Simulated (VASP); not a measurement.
A run of VASP 6.6.1:

File INCAR:

```
SYSTEM = Ge
PREC = Accurate ; ENCUT = 520
EDIFF = 1E-7 ; ISMEAR = -1
SIGMA = 0.05 ; LREAL = .FALSE.
LASPH = .TRUE. ; NELM = 80
ALGO = Normal ; ISIF = 2
LWAVE = .FALSE. ; LCHARG = .FALSE.
GGA = PS ; NBANDS = 21
```

The input KPOINTS:

```
Automatic mesh
0
G
  11 11 11
  0 0 0
```

Contents of POSCAR:

```
Ge
1.0
    0.0000000000      2.8287700000      2.8853454000
    2.8287700000      0.0000000000      2.8853454000
    2.8287700000      2.8287700000      0.0000000000
Ge
2
Direct
    0.5000000000      0.5000000000      0.5000000000
    0.7500000000      0.7500000000      0.7500000000
```

Potentials or basis: VASP PAW PBE potentials, release 64 (Ge_d).

Run with:

```sh
$ cat potpaw_PBE.64/Ge_d/POTCAR > POTCAR
$ mpirun -np 1 vasp_std > vasp.out
```

Hardware: 1 thread of Intel(R) Xeon(R) Platinum 8488C (Sapphire Rapids), with other jobs on the host.

Question: How long does it take, and how much memory?

Answer: Wall time 69 s on 1 thread of Intel(R) Xeon(R) Platinum 8488C (Sapphire Rapids) (shared host), peak memory 0.23 GiB. Counts: scf iterations 13, k points 126.
